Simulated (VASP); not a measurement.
# TePdS in VASP: settings compared

TePdS is run at these levels: PBE, LDA; tasks: single point.

Everything below comes from runs of VASP 6.6.1. Logs are shortened: lines on timing, memory, paths and dates and some standing lists are left out, and cuts for length are marked.

**1. The cell of the first run**

The cell holds a slab with vacuum, 3 atoms: a = 3.989 Å, b = 3.989 Å, c = 30.655 Å, α = 90.00°, β = 90.00°, γ = 120.00°.

**2. Single point, PBE**

Contents of INCAR:

```
PREC = Accurate
ENCUT = 520
EDIFF = 1E-7
ISMEAR = -1
SIGMA = 0.02
LREAL = F
LASPH = T
NELM = 60
ALGO = Normal
ISIF = 2
LWAVE = F
LCHARG = F
LDIPOL = T
IDIPOL = 3
DIPOL = 0.5 0.5 0.294
GGA = PE
NBANDS = 18
```

Contents of KPOINTS:

```
Automatic mesh
0
Gamma
  12 12 1
```

Contents of POSCAR:

```
TePdS
1.0
    3.9885839222      0.0000000000      0.0000000000
   -1.9942919611      3.4542150017      0.0000000000
    0.0000000000      0.0000000000     30.6553102384
Pd S Te
1 1 1
Direct
    0.3333333333      0.6666666667      0.2943292220
    0.6666666667      0.3333333333      0.3331504490
    0.6666666667      0.3333333333      0.2532812735
```

Potentials or basis: VASP PAW PBE potentials, release 64 (Pd, S, Te).

Command:

```bash
> cat potpaw_PBE.64/Pd/POTCAR potpaw_PBE.64/S/POTCAR potpaw_PBE.64/Te/POTCAR > POTCAR
> mpirun -np 1 vasp_std > vasp.out
```

OUTCAR:

```text
PREC = Accurate
   ENCUT = 520
   EDIFF = 1E-7
   ISMEAR = -1
   LREAL = F
   LASPH = T
   NELM = 60
   ISIF = 2
   GGA = PE

 ion  position               nearest neighbor table
   1  0.333  0.667  0.294-   2 2.59   2 2.59   2 2.59   3 2.62   3 2.62   3 2.62
   2  0.667  0.333  0.333-   3 2.45   1 2.59   1 2.59   1 2.59
   3  0.667  0.333  0.253-   2 2.45   1 2.62   1 2.62   1 2.62

  LATTYP: Found a hexagonal cell.
 ALAT       =     3.9885839222
 C/A-ratio  =     7.6857628763

  Lattice vectors:

 A1 = (   3.9885839222,   0.0000000000,   0.0000000000)
 A2 = (  -1.9942919611,   3.4542150017,   0.0000000000)
 A3 = (   0.0000000000,   0.0000000000,  30.6553102384)

Analysis of symmetry for initial positions (statically):
=====================================================================
 Subroutine PRICEL returns:
 Original cell was already a primitive cell.

 Routine SETGRP: Setting up the symmetry group for a
 hexagonal supercell.

 Subroutine GETGRP returns: Found  6 space group operations
 (whereof  6 operations were pure point group operations)
 out of a pool of 24 trial point group operations.

The static configuration has the point symmetry C_3v.

Analysis of symmetry for dynamics (positions and initial velocities):
=====================================================================
 Subroutine PRICEL returns:
 Original cell was already a primitive cell.

 Routine SETGRP: Setting up the symmetry group for a
 hexagonal supercell.

 Subroutine GETGRP returns: Found  6 space group operations
 (whereof  6 operations were pure point group operations)
 out of a pool of 24 trial point group operations.

The dynamic configuration has the point symmetry C_3v.

 Subroutine INISYM returns: Found  6 space group operations
 (whereof  6 operations are pure point group operations),
 and found     1 'primitive' translations

----------------------------------------------------------------------------------------

                                     Primitive cell

  volume of cell :     422.3513

  direct lattice vectors                    reciprocal lattice vectors
     3.988583922  0.000000000  0.000000000     0.250715547  0.144750689  0.000000000
    -1.994291961  3.454215002  0.000000000     0.000000000  0.289501377  0.000000000
     0.000000000  0.000000000 30.655310238     0.000000000  0.000000000  0.032620776

  length of vectors
     3.988583922  3.988583922 30.655310238     0.289501377  0.289501377  0.032620776

  position of ions in fractional coordinates (direct lattice)
     0.333333333  0.666666667  0.294329222
     0.666666667  0.333333333  0.333150449
     0.666666667  0.333333333  0.253281274

  ion indices of the primitive-cell ions
   primitive index   ion index
                 1           1
                 2           2
                 3           3

----------------------------------------------------------------------------------------

 KPOINTS: Automatic mesh

Automatic generation of k-mesh.
 Grid dimensions read from file:
 generate k-points for:   12   12    1

 Generating k-lattice:

  Cartesian coordinates                     Fractional coordinates (reciprocal lattice)
     0.020892962  0.012062557  0.000000000     0.083333333  0.000000000  0.000000000
     0.000000000  0.024125115  0.000000000     0.000000000  0.083333333  0.000000000
     0.000000000  0.000000000  0.032620776     0.000000000  0.000000000  1.000000000

  Length of vectors
     0.024125115  0.024125115  0.032620776

  Shift w.r.t. Gamma in fractional coordinates (k-lattice)
     0.000000000  0.000000000  0.000000000

 Subroutine IBZKPT returns following result:
 ===========================================

 Found     19 irreducible k-points:

 Following reciprocal coordinates:
            Coordinates               Weight
  0.000000  0.000000  0.000000      1.000000
  0.083333  0.000000  0.000000      6.000000
  0.166667 -0.000000  0.000000      6.000000
  0.250000 -0.000000  0.000000      6.000000
  0.333333 -0.000000  0.000000      6.000000
  0.416667  0.000000  0.000000      6.000000
[... 11 lines left out ...]
  0.333333  0.250000  0.000000     12.000000
  0.333333  0.333333  0.000000      2.000000
   k-points           NKPTS =     19   k-points in BZ     NKDIM =     19   number of bands    NBANDS=     18
   number of dos      NEDOS =    301   number of ions     NIONS =      3
   total plane-waves  NPLWV = 216000
   dimension x,y,z NGX =    30 NGY =   30 NGZ =  240
   dimension x,y,z NGXF=    60 NGYF=   60 NGZF=  480
   ions per type =               1   1   1
   NGX,Y,Z   is equivalent  to a cutoff of  12.50, 12.50, 13.02 a.u.
   NGXF,Y,Z  is equivalent  to a cutoff of  25.01, 25.01, 26.03 a.u.
 SYSTEM =  unknown system
   PREC   = accura    normal or accurate (medium, high low for compatibility)
   ISTART =      0    job   : 0-new  1-cont  2-samecut
   ICHARG =      2    charge: 1-file 2-atom 10-const
   ISPIN  =      1    spin polarized calculation?
   LNONCOLLINEAR =      F non collinear calculations
   LSORBIT =      F    spin-orbit coupling
   LASPH  =      T    aspherical Exc in radial PAW
   ENCUT  =  520.0 eV  38.22 Ry    6.18 a.u.   7.42  7.42 57.00*2*pi/ulx,y,z
   NELM   =     60;   NELMIN=  2; NELMDL= -5     # of ELM steps
   EDIFF  = 0.1E-06   stopping-criterion for ELM
   LREAL  =      F    real-space projection
   EDIFFG = 0.1E-05   stopping-criterion for IOM
   NSW    =      0    number of steps for IOM
   IBRION =     -1    ionic relax: 0-MD 1-quasi-New 2-CG
   NFREE  =      0    steps in history (QN), initial steepest desc. (CG)
   ISIF   =      2    stress and relaxation
   ISYM   =      2    0-nonsym 1-usesym 2-fastsym
   POTIM  = 0.5000    time-step for ionic-motion
   TEBEG  =    0.0;   TEEND  =   0.0 temperature during run
   PSTRESS=    0.0 pullay stress
   NELECT =      22.0000    total number of electrons
   NUPDOWN=      -1.0000    fix difference up-down
   EMIN   =  10.00;   EMAX   =-10.00  energy-range for DOS
   EFERMI =   0.00;   METHOD = LEGACY
   ISMEAR =    -1;   SIGMA  =   0.02  broadening in eV -4-tet -1-fermi 0-gaus
   EFERMI_NEDOS =   21; number of points for ismear=-14 and -15
   IALGO  =     38    algorithm
   IMIX   =      4    mixing-type and parameters
     AMIX     =   0.40;   BMIX     =  1.00
     AMIX_MAG =   1.60;   BMIX_MAG =  1.00
  volume/ion in A,a.u.               =     140.78       950.06
  Fermi-wavevector in a.u.,A,eV,Ry     =   0.611399  1.155376  5.085970  0.373808
  Thomas-Fermi vector in A             =   1.667309
   LORBIT       =      0    0 simple, 1 ext, 2 COOP (PROOUT), +10 PAW based schemes
   GGA     = PE    functional components
[... 5 lines left out ...]
 non-spin polarized calculation
  energy-cutoff  :      520.00
  volume of cell :      422.35
 maximum number of plane-waves:     11445
 NGX is ok and might be reduce to    30
   NGX = 15   NGY = 15   NGZ =113

 number of electron      22.0000002 magnetization

 dipolmoment           0.000000      0.000000      0.117672 electrons x Angstroem

 Free energy of the ion-electron system (eV)
  ---------------------------------------------------
  ext. energy  EPLUGINS =         0.00000000
  ---------------------------------------------------
  free energy    TOTEN  =       -12.46292617 eV

  energy without entropy =      -12.46283914  energy(sigma->0) =      -12.46288266

 E-fermi :  -2.1481     XC(G=0):  -2.0525

 val. band max:       -2.2508770397   @ k =   0.0000   0.0000   0.0000
 cond. band min:      -2.0555259312   @ k =   0.3333   0.3333   0.0000
 fundamental gap:      0.1953511085
 Fermi energy:        -2.1481390944

 k-point     1 :       0.0000    0.0000    0.0000
  band No.  band energies     occupation
      1     -17.0132      2.00000
      2     -13.8096      2.00000
      3      -7.9676      2.00000
      4      -7.4310      2.00000
      5      -7.4310      2.00000
      6      -6.1685      2.00000
[... 10 lines left out ...]
     17       2.0262      0.00000
     18       2.2173      0.00000

 k-point     2 :       0.0833    0.0000    0.0000
  band No.  band energies     occupation
      1     -16.9799      2.00000
      2     -13.7872      2.00000
      3      -7.9433      2.00000
      4      -7.4695      2.00000
      5      -7.3874      2.00000
      6      -6.2084      2.00000
[... 10 lines left out ...]
     17       2.1074      0.00000
     18       2.3372      0.00000

 k-point     3 :       0.1667   -0.0000    0.0000
  band No.  band energies     occupation
      1     -16.8872      2.00000
      2     -13.7236      2.00000
      3      -7.9228      2.00000
      4      -7.5183      2.00000
      5      -7.2604      2.00000
      6      -6.3129      2.00000
[... 10 lines left out ...]
     17       2.3349      0.00000
     18       2.6229      0.00000

 k-point     4 :       0.2500   -0.0000    0.0000
  band No.  band energies     occupation
      1     -16.7562      2.00000
      2     -13.6301      2.00000
      3      -8.0206      2.00000
      4      -7.4402      2.00000
      5      -7.0640      2.00000
      6      -6.4457      2.00000
[... 270 lines left out ...]
      4      -7.1995      2.00000
      5      -7.0946      2.00000
      6      -6.6802      2.00000
[... 10 lines left out ...]
     17       3.6825      0.00000
     18       4.0518      0.00000

 k-point    18 :       0.3333    0.2500    0.0000
  band No.  band energies     occupation
      1     -16.4303      2.00000
      2     -13.3694      2.00000
      3      -7.9362      2.00000
      4      -7.3149      2.00000
      5      -7.0930      2.00000
      6      -6.7150      2.00000
[... 10 lines left out ...]
     17       4.1762      0.00000
     18       4.5646      0.00000

 k-point    19 :       0.3333    0.3333    0.0000
  band No.  band energies     occupation
      1     -16.4118      2.00000
      2     -13.3527      2.00000
      3      -7.7317      2.00000
      4      -7.4930      2.00000
      5      -7.0411      2.00000
      6      -6.8574      2.00000
[... 10 lines left out ...]
     17       4.5918      0.00000
     18       4.8426      0.00000

------------------------ aborting loop because EDIFF is reached ----------------------------------------

 vacuum level on the upper side and lower side of the slab       (xc-potential included)         0.750        -0.771

  FORCE on cell =-STRESS in cart. coord.  units (eV):
  Direction    XX          YY          ZZ          XY          YZ          ZX
  --------------------------------------------------------------------------------------
  -------------------------------------------------------------------------------------
  Total        0.5972335      0.5972335      0.6337886      0.0000000      0.0000000      0.0000000
  in kB        2.2655880      2.2655880      2.4042587      0.0000000      0.0000000      0.0000000
  external PRESSURE =       2.3118115 kB  Pullay stress =       0.0000000 kB

 VOLUME and BASIS-vectors are now :
 -----------------------------------------------------------------------------
  energy-cutoff  :      520.00
  volume of cell :      422.35
      direct lattice vectors                 reciprocal lattice vectors
     3.988583922  0.000000000  0.000000000     0.250715547  0.144750689  0.000000000
    -1.994291961  3.454215002  0.000000000     0.000000000  0.289501377  0.000000000
     0.000000000  0.000000000 30.655310238     0.000000000  0.000000000  0.032620776

 POSITION                                       TOTAL-FORCE (eV/Angst)
 -----------------------------------------------------------------------------------
     -0.00000      2.30281      9.02275        -0.000000      0.000000      0.126356
      1.99429      1.15141     10.21283         0.000000     -0.000000      0.199018
      1.99429      1.15141      7.76442         0.000000      0.000000     -0.325374
 -----------------------------------------------------------------------------------
    total drift:                                0.000000     -0.000000     -0.000038

  FREE ENERGIE OF THE ION-ELECTRON SYSTEM (eV)
  ---------------------------------------------------
  free  energy   TOTEN  =       -12.4629261748 eV

  energy  without entropy=      -12.4628391358  energy(sigma->0) =      -12.46288266

 vacuum level on the upper side and lower side of the slab         2.535         0.978
```

It took 2.7 min on 1 thread of AMD EPYC 9R45 (Zen 5), shared host; peak memory 0.59 GiB.

Results:

```
Free energy            : -12.4629 eV
Largest force          : 0.325 eV/Å
Band gap on the k mesh : 0.20 eV (least direct gap 0.50 eV)
```

Forces in eV/Å, atoms in the order of the input:
```
Pd   0.000  0.000  0.126
S    0.000  0.000  0.199
Te   0.000  0.000 -0.325
```

Levels at points of the mesh, in eV from the valence-band top:
```csv
k point,band 8,band 9,band 10,band 11,band 12,band 13,band 14,band 15
"(0.00, 0.00, 0.00)",-2.15,-0.28,-0.28,0.00,0.78,0.78,2.20,3.09
"(0.50, 0.00, 0.00)",-3.03,-2.55,-2.05,-1.91,0.89,1.61,3.50,4.42
```

Caveat: spin-orbit coupling is left out, which moves the levels of the heavy elements.

**3. Single point, LDA**

Contents of INCAR:

```
PREC = Accurate ; ENCUT = 520
EDIFF = 1E-6 ; ISMEAR = 0
SIGMA = 0.01 ; LREAL = False
LASPH = True ; NELM = 80
ALGO = Normal ; ISIF = 2
LWAVE = False ; LCHARG = True
LDIPOL = True ; IDIPOL = 3
DIPOL = 0.5 0.5 0.294 ; LELF = True
LVHAR = True ; LVACPOTAV = True
NBANDS = 18
```

Contents of KPOINTS:

```
regular mesh
0
Gamma
  12 12 1
```

POSCAR is that of step 2.

Potentials or basis: VASP PAW LDA potentials, release 64 (Pd, S, Te).

Command:

```bash
> cat potpaw_LDA.64/Pd/POTCAR potpaw_LDA.64/S/POTCAR potpaw_LDA.64/Te/POTCAR > POTCAR
> mpirun -np 1 vasp_std > vasp.out
```

OUTCAR:

```text
PREC = Accurate
   ENCUT = 520
   EDIFF = 1E-6
   ISMEAR = 0
   LREAL = False
   LASPH = True
   NELM = 80
   ISIF = 2

 ion  position               nearest neighbor table
   1  0.333  0.667  0.294-   2 2.59   2 2.59   2 2.59   3 2.62   3 2.62   3 2.62
   2  0.667  0.333  0.333-   3 2.45   1 2.59   1 2.59   1 2.59
   3  0.667  0.333  0.253-   2 2.45   1 2.62   1 2.62   1 2.62

  LATTYP: Found a hexagonal cell.
 ALAT       =     3.9885839222
 C/A-ratio  =     7.6857628763

  Lattice vectors:

 A1 = (   3.9885839222,   0.0000000000,   0.0000000000)
 A2 = (  -1.9942919611,   3.4542150017,   0.0000000000)
 A3 = (   0.0000000000,   0.0000000000,  30.6553102384)

Analysis of symmetry for initial positions (statically):
[... 583 lines left out ...]
  -------------------------------------------------------------------------------------
  Total       -1.9625526     -1.9625526     -0.9949815      0.0000000      0.0000000      0.0000000
  in kB       -7.4448862     -7.4448862     -3.7744334      0.0000000      0.0000000      0.0000000
  external PRESSURE =      -6.2214019 kB  Pullay stress =       0.0000000 kB

 VOLUME and BASIS-vectors are now :
 -----------------------------------------------------------------------------
  energy-cutoff  :      520.00
  volume of cell :      422.35
      direct lattice vectors                 reciprocal lattice vectors
     3.988583922  0.000000000  0.000000000     0.250715547  0.144750689  0.000000000
    -1.994291961  3.454215002  0.000000000     0.000000000  0.289501377  0.000000000
     0.000000000  0.000000000 30.655310238     0.000000000  0.000000000  0.032620776

 POSITION                                       TOTAL-FORCE (eV/Angst)
 -----------------------------------------------------------------------------------
     -0.00000      2.30281      9.02275        -0.000000      0.000000      0.026752
      1.99429      1.15141     10.21283         0.000000     -0.000000     -0.415061
      1.99429      1.15141      7.76442         0.000000     -0.000000      0.388309
 -----------------------------------------------------------------------------------
    total drift:                                0.000000      0.000000     -0.000220

  FREE ENERGIE OF THE ION-ELECTRON SYSTEM (eV)
  ---------------------------------------------------
  free  energy   TOTEN  =       -14.7034408109 eV

  energy  without entropy=      -14.7034408109  energy(sigma->0) =      -14.70344081

 vacuum level on the upper side and lower side of the slab         2.552         1.038
```

OSZICAR:

```text
N       E                     dE             d eps       ncg     rms          rms(c)
DAV:   1     0.168841523548E+03    0.16884E+03   -0.65139E+03   684   0.835E+02
DAV:   2     0.450788309098E+01   -0.16433E+03   -0.15516E+03  1090   0.154E+02
DAV:   3    -0.148017758134E+02   -0.19310E+02   -0.19113E+02   866   0.636E+01
[... 18 lines left out ...]
DAV:  22    -0.147034346969E+02   -0.53211E-05   -0.13925E-07   672   0.122E-03    0.542E-04
DAV:  23    -0.147034382342E+02   -0.35373E-05   -0.12049E-07   678   0.888E-04    0.689E-04
DAV:  24    -0.147034392894E+02   -0.10552E-05   -0.11157E-08   712   0.384E-04    0.214E-04
DAV:  25    -0.147034405847E+02   -0.12953E-05   -0.54520E-08   664   0.365E-04    0.282E-04
DAV:  26    -0.147034408109E+02   -0.22621E-06   -0.10732E-09   676   0.125E-04
   1 F= -.14703441E+02 E0= -.14703441E+02  d E =-.730616E-38
```

stdout:

```text
POSCAR found type information on POSCAR PdS Te
 POSCAR found :  3 types and       3 ions
 scaLAPACK will be used
 LDA part: xc-table for (Slater(with rela. corr.)+CA(PZ))
 , standard interpolation
 POSCAR, INCAR and KPOINTS ok, starting setup
 FFT: planning ... GRIDC
 FFT: planning ... GRID_SOFT
 FFT: planning ... GRID
 WAVECAR not read
 entering main loop
 -----------------------------------------------------------------------------
|                                                                             |
|           W    W    AA    RRRRR   N    N  II  N    N   GGGG   !!!           |
|           W    W   A  A   R    R  NN   N  II  NN   N  G    G  !!!           |
|           W    W  A    A  R    R  N N  N  II  N N  N  G       !!!           |
|           W WW W  AAAAAA  RRRRR   N  N N  II  N  N N  G  GGG   !            |
|           WW  WW  A    A  R   R   N   NN  II  N   NN  G    G                |
|           W    W  A    A  R    R  N    N  II  N    N   GGGG   !!!           |
|                                                                             |
|     Did not find any points to average over, which means that no vacuum     |
|     field-free region was found. Please increase the size of  your cell     |
|     in the dimension of the dipole correction to obtain accurate            |
|     workfunction values.                                                    |
|                                                                             |
 -----------------------------------------------------------------------------
```

It took 2.4 min on 1 thread of AMD EPYC 9R45 (Zen 5), shared host; peak memory 0.46 GiB.

Results:

```
Free energy            : -14.7034 eV
Largest force          : 0.415 eV/Å
Band gap on the k mesh : 0.21 eV (least direct gap 0.49 eV)
```

Forces on the atoms (eV/Å):
```
Pd   0.000  0.000  0.027
S    0.000  0.000 -0.415
Te   0.000  0.000  0.388
```

Levels at points of the mesh, in eV from the valence-band top:
```csv
k point,band 7,band 8,band 9,band 10,band 11,band 12,band 13,band 14,band 15,band 16
"(0.00, 0.00, 0.00)",-3.92,-2.10,-0.23,-0.23,0.00,0.80,0.80,2.08,3.36,3.84
"(0.50, 0.00, 0.00)",-4.10,-3.00,-2.54,-2.02,-1.90,0.92,1.60,3.43,4.40,5.75
```

Caveat: spin-orbit coupling is left out, which moves the levels of the heavy elements.
